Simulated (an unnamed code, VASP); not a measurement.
One calculation of KBeCl3, two programs

```xyz
10
Lattice="5.0752 0.0000 0.0000 0.0000 8.9886 0.0000 -0.1531 0.0000 7.0695" Properties=species:S:1:pos:R:3 pbc="T T T"
K     3.0746    5.3479    5.9188
K     1.8475    0.8536    1.1507
Be    1.0622    5.3883    2.1564
Be    3.8598    0.8940    4.9132
Cl    0.5332    5.5304    3.9975
Cl    4.3889    1.0361    3.0721
Cl    2.3204    4.0307    1.6207
Cl    4.4234    2.1635    6.2521
Cl    0.4987    6.6578    0.8174
Cl    2.6017    8.5250    5.4489
```

Change from the starting cell: the structure that the rattled cell fell into.

Alike in both runs: task single point; functional PBE; k mesh 4 × 2 × 4; occupations gaussian, width 0.1 eV; no spin polarisation.

```csv
,VASP,unnamed code
version,VASP 6.6.1,unnamed code
potentials or method,"VASP PAW PBE potentials, release 64 (K_sv, Be, Cl)","scalar-relativistic, plane waves, PAW"
plane-wave cutoff (eV),520,420
valence electrons in the cell,64,64
```

```csv
,VASP,unnamed code,unnamed code less VASP
gap on the k mesh at the Fermi level (eV),5.27,5.26,-0.005
least direct gap on the mesh (eV),5.30,5.29,-0.005
pressure (GPa),0.0,0.1,+0.03
rms of the force components (eV/Å),0.021,0.021,+0.0007
```

Atom by atom the forces differ by 0.003 eV/Å (rms over components).

Cost of the runs:

|  | VASP | unnamed code |
| --- | --- | --- |
| wall time | not given | 36 s |
| run on | 1 core | 1 thread |
| processor | Intel Xeon Platinum 8488C (Sapphire Rapids) | Intel Xeon at 2.5 GHz (Skylake/Cascade Lake) |
| launch command | `mpirun -np 1 vasp_std > vasp.out` | `dft run input.yaml --threads 1 --pin off --max-ram 2560MiB --backend cpu --events-out ev --progress --plain --runs-dir out` |

Each run was timed once on a host shared with other jobs, which can slow it. A time includes anything else that the run computed. The unnamed code was a development build.
